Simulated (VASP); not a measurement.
Crystal: Hg6H.

```xyz
7
Lattice="5.5710 0.0000 0.0000 -2.7855 4.8246 0.0000 0.0000 0.0000 6.4448" Properties=species:S:1:pos:R:3 pbc="T T T"
Hg    0.0000    3.2164    1.6112
Hg    0.0000    3.2164    4.8336
Hg    0.0000    0.0000    0.0000
Hg    0.0000    0.0000    3.2224
Hg    2.7855    1.6082    1.6112
Hg    2.7855    1.6082    4.8336
H     4.1782    2.4123    0.0000
```

```yaml
Program: VASP 6.6.1
Task: relaxation of cell and atoms
Functional: PBE
Potentials_or_basis: VASP PAW PBE potentials, release 64 (Hg, H)
Cutoff: 600 eV
k_mesh: 6 × 6 × 6
Occupations: gaussian, width 0.1 eV
Spin: no spin polarisation
```

At the start: pressure 0.1 GPa; volume 24.75 Å³/atom.

How do energy, volume and symmetry change on relaxing?

Over 9 steps the energy falls by 4.8 meV/atom and the volume is 24.60 Å³/atom (-0.6 %); space group Cmmm (No. 65, to 0.1 Å) before and after.

The path:
| step | energy change (eV) | largest force (eV/Å) | pressure (GPa) | volume (Å³) |
| --- | --- | --- | --- | --- |
| 1 | 0.0000 | 0.2052 | 0.06 | 173.22 |
| 2 | -0.0074 | 0.1662 | 0.00 | 173.45 |
| 3 | -0.0204 | 0.0592 | -0.16 | 174.15 |
| 4 | -0.0219 | 0.0275 | -0.21 | 174.46 |
| 5 | -0.0260 | 0.0308 | -0.07 | 173.07 |
| 6 | -0.0283 | 0.0377 | 0.11 | 171.43 |
| 7 | -0.0284 | 0.0405 | 0.17 | 170.94 |
| 8 | -0.0316 | 0.0300 | 0.11 | 171.47 |
| 9 | -0.0338 | 0.0153 | 0.02 | 172.19 |

Final structure:
```cif
data_structure
_symmetry_space_group_name_H-M 'P 1'
_symmetry_Int_Tables_number 1
_cell_length_a 5.5166
_cell_length_b 5.7230
_cell_length_c 6.3792
_cell_angle_alpha 90.000
_cell_angle_beta 90.000
_cell_angle_gamma 121.246
_cell_volume 172.19
loop_
_atom_site_label
_atom_site_type_symbol
_atom_site_fract_x
_atom_site_fract_y
_atom_site_fract_z
_atom_site_occupancy
Hg1 Hg 0.34734 0.67367 0.25660 1
Hg2 Hg 0.34734 0.67367 0.74340 1
Hg3 Hg 0.00000 0.00000 0.00000 1
Hg4 Hg 0.00000 0.00000 0.50000 1
Hg5 Hg 0.65266 0.32633 0.25660 1
Hg6 Hg 0.65266 0.32633 0.74340 1
H1 H 0.00000 0.50000 0.00000 1
```

Cost: the PBE cell relaxation behind this (7 atoms in its input) took 73 min (wall time) on one MPI rank of virtual AMD Turin. The command was `mpirun -np 1 vasp_std > vasp.out`. The host was shared with other jobs, which can slow a run.
